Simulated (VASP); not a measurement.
Wanted: the native input for a VASP 6.6.1 run.

```yaml
Task: single point
Functional: PBE
Potentials_or_basis: VASP PAW PBE potentials, release 64 (Na_pv, B)
Cutoff: 520 eV
k_mesh: 6 × 6 × 6
Occupations: fermi-dirac, width 0.15 eV
Spin: no spin polarisation
Dipole_correction: no
Further_INCAR_settings: ALGO = Normal; EDIFF = 1e-07; NBANDS = 12
```

The structure of NaB lies in POSCAR:

```
NaB
1.0
   -0.0490679464      2.7606834639      2.6256792239
    2.6442182222     -0.0260963605      2.6027176213
    2.6261684059      2.7196620617     -0.0080465442
Na B
1 1
Direct
    0.9879100000      0.0027100000      0.0092500000
    0.5029100000      0.4706700000      0.5217600000
```

The input as run:

INCAR

```
SYSTEM = NaB
ALGO = Normal ; EDIFF = 1E-7
ENCUT = 520 ; GGA = PE
ISIF = 2 ; ISMEAR = -1
LASPH = .TRUE. ; LCHARG = .FALSE.
LREAL = .FALSE. ; LWAVE = .FALSE.
NBANDS = 12 ; NELM = 80
PREC = Accurate ; SIGMA = 0.15
```

KPOINTS

```
k-points
0
G
  6 6 6
  0 0 0
```

Potentials or basis: VASP PAW PBE potentials, release 64 (Na_pv, B).

Run with:

```sh
$ cat potpaw_PBE.64/Na_pv/POTCAR potpaw_PBE.64/B/POTCAR > POTCAR
$ mpirun -np 1 vasp_std > vasp.out
```

It gave:

```json
{
  "Pressure": "0.8 GPa",
  "Largest force": "0.229 eV/Å",
  "Band gap on the k mesh": "zero (bands 5 and 6 overlap by 3.00 eV)"
}
```

Run time: 58 s on 1 thread of AMD EPYC 7R13 (shared host), peak memory 0.15 GiB.
